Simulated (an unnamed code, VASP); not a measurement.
S in VASP and in the unnamed code

```
CELL_PARAMETERS angstrom
-2.46935 2.46935 2.32516
2.46935 -2.46935 2.32516
2.46935 2.46935 -2.32516
ATOMIC_POSITIONS crystal
S 0.75000 0.25000 0.50000
S 0.25000 0.75000 0.50000
S 0.50000 0.50000 0.00000
```

Alike in both runs: task relaxation of cell and atoms; functional PBE; k mesh 14 × 14 × 14; occupations gaussian, width 0.1 eV; no spin polarisation.

|  | VASP | unnamed code |
| --- | --- | --- |
| version | VASP 6.6.1 | unnamed code |
| potentials or method | VASP PAW PBE potentials, release 64 (S) | scalar-relativistic, plane waves, PAW |
| plane-wave cutoff (eV) | 600 | 420 |
| valence electrons in the cell | 18 | 18 |

```csv
,VASP,unnamed code,unnamed code less VASP
"gap on the k mesh at the Fermi level, each at its own relaxed structure (eV)",none,none,-
relaxed volume (Å³/atom),19.08,19.11,+0.031
relaxed length of the cell vector where the two differ most in proportion (Å),4.213,4.215,+0.0019
```

A gap of «none» marks a metal or a gap that the smearing closes.

Cost of the runs:

- unnamed code: 114 s of wall time on 1 thread of an Arm Neoverse N1, started by `dft run input.yaml --threads 1 --pin off --max-ram 2560MiB --backend cpu --events-out ev --progress --plain --runs-dir out`.

Each time is that of a single run on a shared host, so it is rough. The unnamed code's time covers its whole relaxation, of 6 steps. The unnamed code was a development build. These times show the scale of the cost.
